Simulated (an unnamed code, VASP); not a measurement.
**Sb in VASP and in the unnamed code**

```xyz
2
Lattice="2.1704 1.2531 3.8663 -2.1704 1.2531 3.8663 0.0000 -2.5062 3.8663" Properties=species:S:1:pos:R:3 pbc="T T T"
Sb    0.0000    0.0000    2.6846
Sb    0.0000    0.0000    8.9142
```

Alike in both runs: functional r2SCAN; k mesh 12 × 12 × 12; occupations gaussian, width 0.1 eV; no spin polarisation.

The unnamed code relaxed the structure, and its values are those at the end. VASP's run is a single point on that final structure, the one shown.

```csv
,VASP,unnamed code
version,VASP 6.6.1,unnamed code
potentials or method,"VASP PAW PBE potentials, release 64 (Sb)","scalar-relativistic, plane waves, PAW"
plane-wave cutoff (eV),550,500
valence electrons in the cell,10,30
```

|  | VASP | unnamed code | unnamed code less VASP |
| --- | --- | --- | --- |
| gap on the k mesh at the Fermi level (eV) | none | none | - |
| pressure (GPa) | 0.1 | 0.0 | -0.11 |
| rms of the force components (eV/Å) | 0.031 | 0.000 | -0.0311 |

VASP's potentials were made for PBE, not for r2SCAN. A gap of «none» marks a metal or a gap that the smearing closes. VASP's potentials hold 10 valence electrons a cell and the unnamed code's 30, so a difference there can come from the potentials and not from the codes.

Spin-orbit coupling is off throughout.

Time and hardware:

- unnamed code: 78 s of wall time on 1 thread of an Intel Xeon 6975P-C (Granite Rapids), started by `dft run input.yaml --threads 1 --pin off --max-ram 2560MiB --backend cpu --events-out ev --progress --plain --runs-dir out`.

Each time is that of a single run on a host shared with other jobs, which can slow it. The unnamed code's time covers its whole relaxation, of 6 steps. The unnamed code was a development build. These times show the scale of the cost.
